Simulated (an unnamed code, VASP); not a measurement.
## Al2O3: VASP beside the unnamed code

```
CELL_PARAMETERS angstrom
2.88432 0.00000 0.00000
-1.44216 2.49790 0.00000
0.00000 0.00000 9.33675
ATOMIC_POSITIONS crystal
Al 0.00000 0.00000 0.85001
Al 0.00000 0.00000 0.14999
O 0.33333 0.66667 0.77768
O 0.66667 0.33333 0.00000
O 0.33333 0.66667 0.22232
```

Alike in both runs: task relaxation of cell and atoms; functional r2SCAN; dispersion D4; k mesh 11 × 11 × 3; occupations fermi-dirac, width 0.05 eV; no spin polarisation.

|  | VASP | unnamed code |
| --- | --- | --- |
| version | VASP 6.6.1 | unnamed code |
| potentials or method | VASP PAW PBE potentials, release 64 (Al, O) | unnamed-code PAW |
| plane-wave cutoff (eV) | 600 | 500 |
| valence electrons in the cell | 24 | 24 |

```csv
,VASP,unnamed code,unnamed code less VASP
"gap on the k mesh at the Fermi level, each at its own relaxed structure (eV)",5.58,5.60,+0.022
relaxed volume (Å³/atom),10.25,10.29,+0.035
relaxed length of the cell vector where the two differ most in proportion (Å),7.289,7.313,+0.0241
```

VASP's potentials were made for PBE, not for r2SCAN.

Noted on VASP's run: the volume moved by over 15 %. Noted on the unnamed code's run: the volume moved by over 15 %; odd divisions of the mesh miss points on the zone boundary, where band edges often lie, so the gap on the mesh can be too wide; the plane-wave basis is chosen anew once the cell has moved, so the energies of steps on either side of that aren't comparable.

Time and hardware:

|  | VASP | unnamed code |
| --- | --- | --- |
| wall time | not given | 76 s |
| run on | 1 core | 2 threads |
| processor | Intel Xeon Platinum 8488C (Sapphire Rapids) | Arm Neoverse V2 |
| launch command | `mpirun -np 1 vasp_std > vasp.out` | `dft run input.yaml --threads 2 --pin off --max-ram 5632MiB --backend cpu --events-out ev --progress --plain --runs-dir out` |

Each run was timed once on a shared host, so it is rough. The unnamed code's time covers its whole relaxation, of 16 steps. The unnamed code was a development build. These times show the scale of the cost.
